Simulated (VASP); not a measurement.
Here is a VASP 6.6.1 calculation.

INCAR

```
PREC = Accurate
ENCUT = 500
EDIFF = 1E-6
ISMEAR = 0
SIGMA = 0.15
LREAL = False
LASPH = True
NELM = 200
ALGO = Normal
ISIF = 2
LWAVE = False
LCHARG = True
ISPIN = 2
MAGMOM = 0.625 0.625
LORBIT = 11
NUPDOWN = 1.25
LMAXMIX = 4
GGA = PE
LELF = True
LVHAR = True
NBANDS = 26
GGA_COMPAT = False
```

File KPOINTS:

```
regular mesh
0
Gamma
  21 21 12
```

The input POSCAR:

```
Rh
1.0
    2.8297519717      0.0000000000      0.0000000000
   -1.4148759859      2.4506370939      0.0000000000
    0.0000000000      0.0000000000      4.5539132325
Rh
2
Direct
    0.6666666667      0.3333333333      0.7500000000
    0.3333333333      0.6666666667      0.2500000000
```

Potentials or basis: VASP PAW PBE potentials, release 64 (Rh_pv).

Command:

```sh
$ cat potpaw_PBE.64/Rh_pv/POTCAR > POTCAR
$ mpirun -np 1 vasp_std > vasp.out
```

(1) Predict the pressure.

Answers

(1) -19.6 GPa.

Caveat: the cell stands under tension; the total moment is fixed, so each spin has its own Fermi level and the state may be an excited one.

Time and hardware: the PBE single point behind this (2 atoms in its input) needed 7.7 min (wall time) on one MPI rank of virtual AMD Turin. The host was shared with other jobs.
